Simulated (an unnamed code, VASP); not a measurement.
SnTe: VASP beside the unnamed code

Contents of INCAR:

```
SYSTEM = SnTe
  ALGO = Normal
  EDIFF = 1E-6
  ENCUT = 520
  ISIF = 2
  ISMEAR = 0
  LASPH = .TRUE.
  LCHARG = .TRUE.
  LELF = .TRUE.
  LREAL = .FALSE.
  LVHAR = .TRUE.
  LWAVE = .FALSE.
  NBANDS = 17
  NELM = 80
  PREC = Accurate
  SIGMA = 0.03
```

Contents of KPOINTS:

```
k-points
0
G
  10 10 10
  0 0 0
```

File POSCAR:

```
SnTe
1.0
    0.0000000000      3.0822275710      3.1912212004
    3.0822275710      0.0000000000      3.1912212004
    3.0822275710      3.0822275710      0.0000000000
Sn Te
1 1
Direct
    0.0090907377     -0.0090907377     -0.0090907377
    0.4915426217      0.5084573783      0.5084573783
```

Input for the unnamed code:

```yaml
crystal:
  lattice:
    - [0.0, 3.082227571, 3.1912212004]
    - [3.082227571, 0.0, 3.1912212004]
    - [3.082227571, 3.082227571, 0.0]
  atoms:
    - { symbol: Sn, position: [0.0090907377, -0.0090907377, -0.0090907377] }
    - { symbol: Te, position: [0.4915426217, 0.5084573783, 0.5084573783] }
basis:
  ecutwfc: 420
kpoints:
  mp_grid: { grid: [10, 10, 10] }
hamiltonian:
  xc: lda
  pseudopotentials: { kind: paw }
scf:
  occupations: { method: gaussian, width: 0.03 }
output:
  forces: true
  stress: true
  eigenvalues: true
```

Change from the starting cell: mode 4 frozen in at -0.057 Å, strain +e along z and -e/2 along x and y +0.0233.

Alike in both runs: task single point; functional LDA; k mesh 10 × 10 × 10; occupations gaussian, width 0.03 eV; no spin polarisation.

```csv
,VASP,unnamed code
version,VASP 6.6.1,unnamed code
potentials or method,"VASP PAW LDA potentials, release 64 (Sn_d, Te)","scalar-relativistic, plane waves, PAW"
plane-wave cutoff (eV),520,420
valence electrons in the cell,20,30
```

VASP gave:

```
gap on the k mesh at the Fermi level (eV)                     : 0.35
least direct gap on the mesh (eV)                             : 0.37
pressure (GPa)                                                : 0.4
traceless stress, the component that is largest in VASP (GPa) : -3.24
rms of the force components (eV/Å)                            : 0.051
```

Task: What did the unnamed code give for the same quantities?

Result: gap on the k mesh at the Fermi level (eV): 0.35; least direct gap on the mesh (eV): 0.36; pressure (GPa): 0.3; traceless stress, the component that is largest in VASP (GPa): -3.21; rms of the force components (eV/Å): 0.047.

LDA's correlation is that of Perdew and Zunger in VASP and of Perdew and Wang (1992) in the unnamed code. Atom by atom the forces differ by 0.004 eV/Å (rms over components). VASP's potentials hold 20 valence electrons a cell and the unnamed code's 30, so a difference there can come from the potentials and not from the codes.

Spin-orbit coupling is off throughout.

Time and hardware:

|  | VASP | unnamed code |
| --- | --- | --- |
| wall time | not given | 36 s |
| run on | 1 core | 1 thread |
| processor | Intel Xeon 6975P-C (Granite Rapids) | Arm Neoverse N1 |
| launch command | `mpirun -np 1 vasp_std > vasp.out` | `dft run input.yaml --threads 1 --pin off --max-ram 2048MiB --backend cpu --events-out ev --progress --plain --runs-dir out` |

Each run was timed once on a host shared with other jobs, which can slow it. A run may also have computed things that aren't shown. The unnamed code was a development build.
